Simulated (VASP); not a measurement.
Write the native input for VASP 6.6.1 that does the following.

```
Task                   : relaxation of cell and atoms
Functional             : PBEsol
Potentials or basis    : VASP PAW PBE potentials, release 64 (Ti_sv, S)
Cutoff                 : 600 eV
k mesh                 : 6 × 6 × 6
Occupations            : fermi-dirac, width 0.05 eV
Spin                   : no spin polarisation
Target pressure        : 20 GPa
Dipole correction      : no
Further INCAR settings : ALGO = Normal; EDIFF = 1e-07; IBRION = 2; EDIFFG = -0.01; NSW = 60; ISIF = 3
```

The structure of Ti3S2 lies in POSCAR:

```
Ti3S2
1.0
    2.7131139241      1.5664170544      3.2376184047
   -2.7131139241      1.5664170544      3.2376184047
    0.0000000000     -3.1328341088      3.2376184047
Ti S
3 2
Direct
    0.0000000000      0.3356550000      0.6643450000
    0.6643450000      0.0000000000      0.3356550000
    0.3356550000      0.6643450000      0.0000000000
    0.1678390000      0.1678390000      0.1678390000
    0.8321610000      0.8321610000      0.8321610000
```

The input as run:

INCAR

```
SYSTEM = Ti3S2
PREC     = Accurate       ! precision mode
ENCUT    = 600            ! plane-wave cutoff, eV
EDIFF    = 1E-7           ! SCF threshold, eV
ISMEAR   = -1             ! smearing method
SIGMA    = 0.05           ! smearing width, eV
LREAL    = .False.        ! projectors in reciprocal space
LASPH    = .True.         ! aspherical terms in the spheres
NELM     = 80             ! most SCF steps
ALGO     = Normal         ! electronic algorithm
ISIF     = 3              ! what is computed and relaxed
LWAVE    = .False.        ! write WAVECAR
LCHARG   = .False.        ! write CHGCAR
GGA      = PS             ! functional
IBRION   = 2              ! ionic algorithm
NSW      = 60             ! ionic steps
EDIFFG   = -0.01          ! ionic threshold
PSTRESS  = 200.0
```

KPOINTS

```
regular mesh
0
Gamma
  6 6 6
  0 0 0
```

Potentials or basis: VASP PAW PBE potentials, release 64 (Ti_sv, S).

The run is started by

```sh
$ cat potpaw_PBE.64/Ti_sv/POTCAR potpaw_PBE.64/S/POTCAR > POTCAR
$ mpirun -np 1 vasp_std > vasp.out
```

It gave:

```
Relaxed volume                                             : 14.14 Å³/atom
Relaxed cell                                               : a = 4.303 Å, b = 4.303 Å, c = 4.303 Å, α = 72.70°, β = 72.70°, γ = 72.70°
Space group after relaxing (to 0.1 Å)                      : R32 (No. 155)
Energy change on relaxing (the run minimises the enthalpy) : +95.5 meV/atom
Ionic steps                                                : 15
Pressure after relaxing                                    : 20.0 GPa
Largest force after relaxing                               : 0.007 eV/Å
Band gap on the k mesh                                     : zero (bands 24 and 25 overlap by 0.11 eV)
```

Caveat: the cell is relaxed towards a set pressure, so the run minimises the enthalpy, not the energy; the PAW data sets were made with another functional, which shifts forces and pressure a little.

Run time: 13 min on 1 thread of Intel(R) Xeon(R) Platinum 8488C (Sapphire Rapids), on a shared host, peak memory 0.25 GiB.
